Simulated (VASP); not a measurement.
# Mg (Im-3m) in VASP: notebook, part 2 of 2

VASP 6.6.1. The steps go on from the part before.

### Step 5. Single point, PBEsol

This run uses another cell than the first one, of 18.14 Å³/atom.

The input, INCAR:

```
SYSTEM = Mg
  PREC = Accurate
  ENCUT = 600
  EDIFF = 1E-6
  ISMEAR = 0
  SIGMA = 0.1
  LREAL = .FALSE.
  LASPH = .TRUE.
  NELM = 120
  ALGO = Normal
  ISIF = 2
  LWAVE = .FALSE.
  LCHARG = .FALSE.
  GGA = PS
  NBANDS = 7
  GGA_COMPAT = .FALSE.
```

The input, KPOINTS:

```
Automatic mesh
0
G
  20 20 20
  0 0 0
```

The input, POSCAR:

```
Mg
1.0
   -1.6553183450      1.6553183450      1.6553183450
    1.6553183450     -1.6553183450      1.6553183450
    1.6553183450      1.6553183450     -1.6553183450
Mg
1
Direct
    0.0000000000      0.0000000000      0.0000000000
```

Potentials or basis: VASP PAW PBE potentials, release 64 (Mg).

Launch:

```sh
$ cat potpaw_PBE.64/Mg/POTCAR > POTCAR
$ mpirun -np 1 vasp_std > vasp.out
```

OUTCAR:

```text
SYSTEM = Mg
   PREC = Accurate
   ENCUT = 600
   EDIFF = 1E-6
   ISMEAR = 0
   LREAL = .FALSE.
   LASPH = .TRUE.
   NELM = 120
   ISIF = 2
   GGA = PS

 ion  position               nearest neighbor table
   1  0.000  0.000  0.000-

  LATTYP: Found a body centered cubic cell.
 ALAT       =     3.3106366900

  Lattice vectors:

 A1 = (  -1.6553183450,   1.6553183450,   1.6553183450)
 A2 = (   1.6553183450,  -1.6553183450,   1.6553183450)
 A3 = (   1.6553183450,   1.6553183450,  -1.6553183450)

Analysis of symmetry for initial positions (statically):
=====================================================================
 Subroutine PRICEL returns:
 Original cell was already a primitive cell.

 Routine SETGRP: Setting up the symmetry group for a
 body centered cubic supercell.

 Subroutine GETGRP returns: Found 48 space group operations
 (whereof 48 operations were pure point group operations)
 out of a pool of 48 trial point group operations.

The static configuration has the point symmetry O_h .

Analysis of symmetry for dynamics (positions and initial velocities):
=====================================================================
 Subroutine PRICEL returns:
 Original cell was already a primitive cell.

 Routine SETGRP: Setting up the symmetry group for a
 body centered cubic supercell.

 Subroutine GETGRP returns: Found 48 space group operations
 (whereof 48 operations were pure point group operations)
 out of a pool of 48 trial point group operations.

The dynamic configuration has the point symmetry O_h .

 Subroutine INISYM returns: Found 48 space group operations
 (whereof 48 operations are pure point group operations),
 and found     1 'primitive' translations

----------------------------------------------------------------------------------------

                                     Primitive cell

  volume of cell :      18.1428

[... 107 lines left out ...]
  volume/ion in A,a.u.               =      18.14       122.43
  Fermi-wavevector in a.u.,A,eV,Ry     =   0.784964  1.483368  8.383490  0.616169
  Thomas-Fermi vector in A             =   1.889204
   LORBIT       =      0    0 simple, 1 ext, 2 COOP (PROOUT), +10 PAW based schemes
   GGA     = PS    functional components
   LHFCALC =     F    Hartree Fock is set to
   AEXX    =    0.0000 exact exchange contribution
   IVDW    =     0    specifies the selected vdW correction
   LEPSILON=     F    determine dielectric tensor
   LRPA    =     F    only Hartree local field effects (RPA)
 non-spin polarized calculation
 Gauss-broadening in eV      SIGMA  =   0.10
  energy-cutoff  :      600.00
  volume of cell :       18.14
 maximum number of plane-waves:       620
   NGX = 11   NGY = 11   NGZ = 11

 number of electron       2.0000000 magnetization

 Free energy of the ion-electron system (eV)
  ---------------------------------------------------
  ext. energy  EPLUGINS =         0.00000000
  ---------------------------------------------------
  free energy    TOTEN  =        -1.56236097 eV

  energy without entropy =       -1.56111760  energy(sigma->0) =       -1.56173928

 E-fermi :   4.0362     XC(G=0):  -9.3096

 val. band max:        4.0264258807   @ k =   0.4500   0.0000   0.0000
 cond. band min:       4.0672525505   @ k =   0.3000   0.2000   0.2000
 fundamental gap:      0.0408266699
 Fermi energy:         4.0362171217

 k-point     1 :       0.0000    0.0000    0.0000
  band No.  band energies     occupation
      1      -4.0636      2.00000
      2      18.6243      0.00000
      3      18.6243      0.00000
      4      18.6243      0.00000
      5      20.9197      0.00000
      6      20.9197      0.00000
      7      22.3552      0.00000
[... 221 lines left out ...]
 k-point    24 :       0.2500    0.1000   -0.0000
  band No.  band energies     occupation
      1      -1.4211      2.00000
      2       8.7710      0.00000
      3      12.4625      0.00000
      4      15.4575      0.00000
      5      17.7813      0.00000
      6      20.2520      0.00000
      7      22.4454      0.00000

 [... further k-points ...]

------------------------ aborting loop because EDIFF is reached ----------------------------------------

  FORCE on cell =-STRESS in cart. coord.  units (eV):
  Direction    XX          YY          ZZ          XY          YZ          ZX
  --------------------------------------------------------------------------------------
  -------------------------------------------------------------------------------------
  Total        1.3641472      1.3641472      1.3641472      0.0000000     -0.0000000      0.0000000
  in kB      120.4667637    120.4667637    120.4667637      0.0000000     -0.0000000      0.0000000
  external PRESSURE =     120.4667637 kB  Pullay stress =       0.0000000 kB

 VOLUME and BASIS-vectors are now :
 -----------------------------------------------------------------------------
  energy-cutoff  :      600.00
  volume of cell :       18.14
      direct lattice vectors                 reciprocal lattice vectors
    -1.655318345  1.655318345  1.655318345     0.000000000  0.302056702  0.302056702
     1.655318345 -1.655318345  1.655318345     0.302056702  0.000000000  0.302056702
     1.655318345  1.655318345 -1.655318345     0.302056702  0.302056702  0.000000000

 POSITION                                       TOTAL-FORCE (eV/Angst)
 -----------------------------------------------------------------------------------
      0.00000      0.00000      0.00000         0.000000      0.000000     -0.000000
 -----------------------------------------------------------------------------------
    total drift:                                0.000000     -0.000000     -0.000000

  FREE ENERGIE OF THE ION-ELECTRON SYSTEM (eV)
  ---------------------------------------------------
  free  energy   TOTEN  =        -1.5623609662 eV

  energy  without entropy=       -1.5611175977  energy(sigma->0) =       -1.56173928
```

Run time: 14 s. Hardware: 1 thread of Intel Xeon 8481C, shared host; peak memory 0.17 GiB.

Results:

* Free energy: -1.5624 eV
* Pressure: 12.0 GPa
* Band gap on the k mesh: zero (bands 1 and 2 overlap by 4.92 eV)

Caveat: the cell stands under pressure; the PAW data sets were made with another functional, which shifts forces and pressure a little.

### Step 6. Single point, PBEsol

This run uses another cell than the first one, of 22.48 Å³/atom.

The input, INCAR:

```
SYSTEM = Mg
PREC     = Accurate       ! precision mode
ENCUT    = 600            ! plane-wave cutoff, eV
EDIFF    = 1E-6           ! SCF threshold, eV
ISMEAR   = 0              ! smearing method
SIGMA    = 0.1            ! smearing width, eV
LREAL    = .False.        ! projectors in reciprocal space
LASPH    = .True.         ! aspherical terms in the spheres
NELM     = 120            ! most SCF steps
ALGO     = Normal         ! electronic algorithm
ISIF     = 2              ! what is computed and relaxed
LWAVE    = .False.        ! write WAVECAR
LCHARG   = .False.        ! write CHGCAR
GGA      = PS             ! functional
NBANDS   = 7              ! bands
GGA_COMPAT= .False.
```

The input, KPOINTS:

```
Automatic mesh
0
Gamma
  20 20 20
  0 0 0
```

The input, POSCAR:

```
Mg
1.0
   -1.7779250966      1.7779250966      1.7779250966
    1.7779250966     -1.7779250966      1.7779250966
    1.7779250966      1.7779250966     -1.7779250966
Mg
1
Direct
    0.0000000000      0.0000000000      0.0000000000
```

Potentials or basis: VASP PAW PBE potentials, release 64 (Mg).

Launch:

```sh
$ cat potpaw_PBE.64/Mg/POTCAR > POTCAR
$ mpirun -np 1 vasp_std > vasp.out
```

Wall time 28 s (1 thread of Intel Xeon 8481C, shared host); peak memory 0.19 GiB.

Results (log left out):

```
Free energy            : -1.6976 eV
Pressure               : -0.1 GPa
Band gap on the k mesh : zero (bands 1 and 2 overlap by 4.82 eV)
```

Levels at points of the mesh, in eV from the Fermi level:
| k point | band 1 | band 2 | band 3 | band 4 |
| --- | --- | --- | --- | --- |
| (0.00, 0.00, 0.00) | -7.07 | 13.10 | 13.10 | 13.10 |
| (0.50, 0.00, 0.00) | -1.56 | -0.95 | 8.65 | 9.44 |
| (0.50, 0.50, 0.50) | 3.87 | 3.87 | 3.87 | 3.97 |

Caveat: the PAW data sets were made with another functional, which shifts forces and pressure a little.

### Step 7. Overview

| task | cell | k mesh | gap on the mesh (eV) | pressure (GPa) |
| --- | --- | --- | --- | --- |
| single point | a = 2.600 Å, angles 109.5°, 1 atom | 16 × 16 × 16 | none | 50.7 |
| single point | a = 2.507 Å, angles 109.5°, 1 atom | 20 × 20 × 20 | none | 76.4 |
| relaxation of cell and atoms | relaxed to 30 GPa from a = 2.709 Å, angles 109.5°, 1 atom | 20 × 20 × 20 | none | 30.0 |
| single point | a = 2.867 Å, angles 109.5°, 1 atom | 20 × 20 × 20 | none | 12.0 |
| single point | a = 3.079 Å, angles 109.5°, 1 atom | 20 × 20 × 20 | none | -0.1 |

Alike in all rows: level PBEsol; potentials or basis VASP PAW PBE potentials, release 64 (Mg); no spin polarisation; cutoff (eV) 600; smearing gaussian 0.1 eV.

Caveats: the PAW data sets were made with another functional, which shifts forces and pressure a little; the cell stands under pressure (at least some runs); the cell is relaxed towards a set pressure, so the run minimises the enthalpy, not the energy (at least some runs).

Absolute energies hang on the potentials; compare differences alone.

The gap in the log of VASP goes by the Fermi energy; the results here count the filled bands.